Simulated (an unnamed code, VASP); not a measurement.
## One calculation of CuRe2, two programs

```
CELL_PARAMETERS angstrom
-1.59775 1.59775 3.91947
1.59775 -1.59775 3.91947
1.59775 1.59775 -3.91947
ATOMIC_POSITIONS crystal
Cu 0.00000 0.00000 0.00000
Re 0.66500 0.66500 0.00000
Re 0.33500 0.33500 0.00000
```

Alike in both runs: task relaxation of cell and atoms; functional PBE; k mesh 8 × 8 × 8; occupations gaussian, width 0.1 eV; no spin polarisation.

|  | VASP | unnamed code |
| --- | --- | --- |
| version | VASP 6.6.1 | unnamed code |
| potentials or method | VASP PAW PBE potentials, release 64 (Cu, Re) | scalar-relativistic, plane waves, PAW |
| plane-wave cutoff (eV) | 600 | 420 |
| valence electrons in the cell | 25 | 49 |

The unnamed code gave:

* gap on the k mesh at the Fermi level, each at its own relaxed structure (eV): none
* relaxed volume (Å³/atom): 14.00
* relaxed length of the cell vector where the two differ most in proportion (Å): 4.740

Q: Which values does VASP return?

A: gap on the k mesh at the Fermi level, each at its own relaxed structure (eV): none; relaxed volume (Å³/atom): 14.00; relaxed length of the cell vector where the two differ most in proportion (Å): 4.748.

A gap of «none» marks a metal or a gap that the smearing closes. VASP's potentials hold 25 valence electrons a cell and the unnamed code's 49, so a difference there can come from the potentials and not from the codes.

Neither program's run includes spin-orbit coupling.

Cost of the runs:

- unnamed code: 12 s of wall time on 1 thread of an Intel Xeon 6975P-C (Granite Rapids), started by `dft run input.yaml --threads 1 --pin off --max-ram 2560MiB --backend cpu --events-out ev --progress --plain --runs-dir out`.

Each time is that of a single run on a shared host, so it is rough. The unnamed code's time covers its whole relaxation, of 6 steps. The unnamed code was a development build. These times show the scale of the cost.
